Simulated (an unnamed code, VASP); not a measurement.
## Two plane-wave programs on HfN

```xyz
2
Lattice="0.0000 2.3268 2.3268 2.3268 0.0000 2.3268 2.3268 2.3268 0.0000" Properties=species:S:1:pos:R:3 pbc="T T T"
Hf    0.0000    0.0000    0.0000
N     2.3268    2.3268    2.3268
```

Change from the starting cell: strain +0.030 along x and y, +0.030 along z, atoms carried along.

Alike in both runs: task single point; functional r2SCAN; k mesh 18 × 18 × 18; occupations gaussian, width 0.15 eV; no spin polarisation.

```csv
,VASP,unnamed code
version,VASP 6.6.1,unnamed code
potentials or method,"VASP PAW PBE potentials, release 64 (Hf_pv, N)","scalar-relativistic, plane waves, PAW"
plane-wave cutoff (eV),520,500
valence electrons in the cell,15,31
```

|  | VASP | unnamed code | unnamed code less VASP |
| --- | --- | --- | --- |
| gap on the k mesh at the Fermi level (eV) | none | none | - |
| pressure (GPa) | -22.1 | -19.8 | +2.36 |

VASP's potentials were made for PBE, not for r2SCAN. A gap of «none» marks a metal or a gap that the smearing closes. The functional is the same, so the differences come from potentials, cutoffs and numerics. VASP's potentials hold 15 valence electrons a cell and the unnamed code's 31, so a difference there can come from the potentials and not from the codes.

Neither program's run includes spin-orbit coupling.

Time and hardware:

|  | VASP | unnamed code |
| --- | --- | --- |
| wall time | not given | 30 s |
| run on | 1 core | 1 thread |
| processor | virtual AMD Turin | Intel Xeon at 2.5 GHz (Skylake/Cascade Lake) |
| launch command | `mpirun -np 1 vasp_std > vasp.out` | `dft run input.yaml --threads 1 --pin off --max-ram 2560MiB --backend cpu --events-out ev --progress --plain --runs-dir out` |

Each run was timed once on a host shared with other jobs, which can slow it. A run may also have computed things that aren't shown. The unnamed code was a development build. These times show the scale of the cost.
